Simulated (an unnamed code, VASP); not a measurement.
## Two plane-wave programs on Si3Sn

```xyz
4
Lattice="0.0000 -2.8333 -2.8670 -2.8333 0.0000 -2.8670 2.8529 2.8529 -5.7540" Properties=species:S:1:pos:R:3 pbc="T T T"
Sn    0.0013    0.0013   -5.7388
Si    0.0001    0.0001    0.0031
Si   -1.4845   -1.4845   -4.2289
Si    1.5076    1.5076   -4.3955
```

Change from the starting cell: strained cell.

Alike in both runs: functional PBEsol; k mesh 10 × 10 × 6; occupations gaussian, width 0.01 eV; no spin polarisation.

The unnamed code relaxed the structure, and its values are those at the end. VASP's run is a single point on that final structure, the one shown.

```csv
,VASP,unnamed code
version,VASP 6.6.1,unnamed code
potentials or method,"VASP PAW PBE potentials, release 64 (Sn_d, Si)","scalar-relativistic, plane waves, PAW"
plane-wave cutoff (eV),500,420
valence electrons in the cell,26,26
```

```tsv
	VASP	unnamed code	unnamed code less VASP
gap on the k mesh at the Fermi level (eV)	0.01	0.02	+0.003
least direct gap on the mesh (eV)	0.32	0.32	-0.001
pressure (GPa)	0.6	0.6	-0.01
rms of the force components (eV/Å)	0.005	0.001	-0.0044
```

VASP's potentials were made for PBE, not for PBEsol, and the unnamed code warns of the same on its side. The unnamed code's warnings: stress scf threshold loose.

How long it took:

- unnamed code: 6.3 s of wall time on 8 threads of an Intel Xeon Platinum 8259CL (Skylake/Cascade Lake), started by `dft run input.yaml --threads 8 --pin off --max-ram 22528MiB --backend cpu --events-out ev --progress --plain --runs-dir out`.

Each time is that of a single run on a shared host, so it is rough. The unnamed code's time covers its whole relaxation, of 2 steps. The unnamed code was a development build.
